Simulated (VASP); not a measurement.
Here is a VASP 6.6.1 calculation.

INCAR

```
PREC = Accurate
ENCUT = 520
EDIFF = 1E-7
ISMEAR = -1
SIGMA = 0.02
LREAL = Auto
LASPH = True
NELM = 60
ALGO = Normal
ISIF = 2
LWAVE = False
LCHARG = False
GGA = PE
IVDW = 12
NBANDS = 51
```

File KPOINTS:

```
Automatic mesh
0
Gamma
  2 2 1
```

Contents of POSCAR:

```
C
1.0
    7.3980000000      0.0000000000      0.0000000000
   -3.6990000000      6.4068560000      0.0000000000
    0.0000000000      0.0000000000     12.0000000000
C
18
Direct
   -0.0143009693      0.0230066042      0.0680000000
    0.2036740562      0.1376806346      0.0657000000
   -0.0195491190      0.3480334192      0.0696333333
    0.2099133482      0.4709486213      0.0691250000
   -0.0176352506      0.6786792149      0.0766500000
    0.2092816167      0.7996121655      0.0700666667
    0.3226339731      0.0196664323      0.0675416667
    0.5321889323      0.1191223901      0.0732333333
    0.3216046621      0.3585377914      0.0771083333
    0.5436803300      0.4598667428      0.0748583333
    0.3159679060      0.6800839601      0.0745500000
    0.5381751638      0.7829737394      0.0633833333
    0.6485336528      0.0021227260      0.0693166667
    0.8582514106      0.1186385335      0.0748500000
    0.6473665080      0.3352034133      0.0696666667
    0.8675451319      0.4506890743      0.0684333333
    0.6504838466      0.6825032434      0.0662000000
    0.8632609156      0.7927289142      0.0711750000
```

Potentials or basis: VASP PAW PBE potentials, release 64 (C).

The run is started by

```console
$ cat potpaw_PBE.64/C/POTCAR > POTCAR
$ mpirun -np 1 vasp_std > vasp.out
```

(1) What does it give for the dispersion energy per atom?

(2) Predict the largest force.

## Answers

(1) -0.089 eV.

(2) 4.820 eV/Å.

Caveat: the k points lie up to 0.49 Å⁻¹ apart; the atoms stand as in a frame of molecular dynamics; there is no dipole correction, which matters where the two faces differ.

The PBE+D3(BJ) single point behind this (18 atoms in its input) took 3.9 min of wall time on one MPI rank of Intel Xeon 8481C. The host was shared with other jobs.
